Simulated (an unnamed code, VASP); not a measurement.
## One calculation of CuO, two programs

```
CELL_PARAMETERS angstrom
0.00000 2.22239 2.11656
2.22239 0.00000 2.11656
2.22239 2.22239 0.00000
ATOMIC_POSITIONS crystal
Cu 0.00000 0.00000 0.00000
O 0.50000 0.50000 0.50000
```

Change from the starting cell: strain +0.050 along x and y, +0.000 along z, atoms carried along.

Alike in both runs: task single point; functional PBE; k mesh 20 × 20 × 20; occupations gaussian, width 0.15 eV; no spin polarisation.

```csv
,VASP,unnamed code
version,VASP 6.6.1,unnamed code
potentials or method,"VASP PAW PBE potentials, release 64 (Cu_sv_GW, O_h)","scalar-relativistic, plane waves, PAW"
plane-wave cutoff (eV),1340,420
valence electrons in the cell,25,25
```

VASP gave:

| Property | Result |
| --- | --- |
| gap on the k mesh at the Fermi level (eV) | none |
| pressure (GPa) | -12.9 |
| traceless stress, the component that is largest in VASP (GPa) | -0.43 |

**Question.** What did the unnamed code give for the same quantities?

**Answer.** gap on the k mesh at the Fermi level (eV): none; pressure (GPa): -12.4; traceless stress, the component that is largest in VASP (GPa): -0.42.

A gap of «none» marks a metal or a gap that the smearing closes. The functional is the same, so the differences come from potentials, cutoffs and numerics.
